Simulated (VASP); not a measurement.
A run of VASP 6.6.1:

INCAR

```
SYSTEM = Tm3ZrO
ALGO = All
EDIFF = 1E-6
ENCUT = 800
GGA = PE
GGA_COMPAT = .FALSE.
ISEARCH = 1
ISIF = 2
ISMEAR = 0
KPAR = 4
LASPH = .TRUE.
LCHARG = .TRUE.
LMAXMIX = 6
LREAL = .FALSE.
LVHAR = .TRUE.
LWAVE = .FALSE.
NBANDS = 52
NELM = 300
PREC = Accurate
SIGMA = 0.1
```

Contents of KPOINTS:

```
k-points
0
G
  4 4 4
  0 0 0
```

Contents of POSCAR:

```
Tm3ZrO
1.0
    5.0808602900      0.0000000000      0.0000000000
    0.0000000000      5.0808602900      0.0000000000
    0.0000000000      0.0000000000      4.3931033100
Tm Zr O
3 1 1
Direct
    0.0000000000      0.5000000000      0.0000000000
    0.5000000000      0.0000000000      0.0000000000
    0.0000000000      0.0000000000      0.0000000000
    0.5000000000      0.5000000000      0.0000000000
    0.5000000000      0.5000000000      0.5000000000
```

Potentials or basis: VASP PAW PBE potentials, release 64 (Tm, Zr_sv, O).

Run with:

```console
$ cat potpaw_PBE.64/Tm/POTCAR potpaw_PBE.64/Zr_sv/POTCAR potpaw_PBE.64/O/POTCAR > POTCAR
$ mpirun -np 4 vasp_std > vasp.out
```

Hardware: 4 MPI ranks on Intel(R) Xeon(R) Platinum 8259CL CPU @ 2.50GHz (Skylake/Cascade Lake), with other jobs on the host.

Task: How long does it take, and how much memory?

Result: Run time: 13 min on 4 MPI ranks on Intel(R) Xeon(R) Platinum 8259CL CPU @ 2.50GHz (Skylake/Cascade Lake), with other jobs on the host, peak memory 0.59 GiB a rank. Counts: scf iterations 166, k points 18.
